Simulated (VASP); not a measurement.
In2SiS:

```
In Si S
1.0
     4.43135    0.00000    0.00000
    -2.21568    3.83766    0.00000
     0.00000    0.00000    6.48501
In Si S
2 1 1
Cartesian
  0.0000 2.5584 0.0000
  0.0000 0.0000 0.0000
  0.0000 0.0000 3.2425
  2.2157 1.2792 3.2425
```

The cell was generated, and may not be a known phase.

- Program: VASP 6.6.1
- Task: relaxation of cell and atoms
- Functional: PBE
- Potentials or basis: VASP PAW PBE potentials, release 64 (In_d, Si, S)
- Cutoff: 600 eV
- k mesh: 6 × 6 × 4
- Occupations: gaussian, width 0.1 eV
- Spin: no spin polarisation

At the start: pressure 4.3 GPa; volume 27.57 Å³/atom.

Question: How do energy, volume and symmetry change on relaxing?

Answer: Over 9 steps the energy falls by 144.3 meV/atom and the volume is 27.31 Å³/atom (-0.9 %); space group P-6m2 (No. 187, to 0.1 Å) before and after.

Step by step:
```csv
step,energy change (eV),largest force (eV/Å),pressure (GPa),volume (Å³)
1,0.0000,0.0000,4.34,110.28
2,-0.4190,0.0000,-2.41,122.13
3,-0.4223,0.0000,-1.93,120.84
4,-0.5146,0.0000,-1.29,115.97
5,-0.5699,0.0000,-0.28,110.79
6,-0.4652,0.0000,3.18,100.51
7,-0.5758,0.0000,0.20,108.93
8,-0.5759,0.0000,0.28,108.65
9,-0.5772,0.0000,0.00,109.24
```

Final structure:
```
CELL_PARAMETERS angstrom
4.72787 0.00000 0.00000
-2.36393 4.09446 0.00000
0.00000 0.00000 5.64310
ATOMIC_POSITIONS crystal
In 0.33333 0.66667 0.00000
In 0.00000 0.00000 0.00000
Si 0.00000 0.00000 0.50000
S 0.66667 0.33333 0.50000
```

Cost: the PBE cell relaxation behind this (4 atoms in its input) took 3.9 min on one MPI rank of Intel Xeon 6975P-C (Granite Rapids). Command: `mpirun -np 1 vasp_std > vasp.out`. The host was shared, so the time is rough.
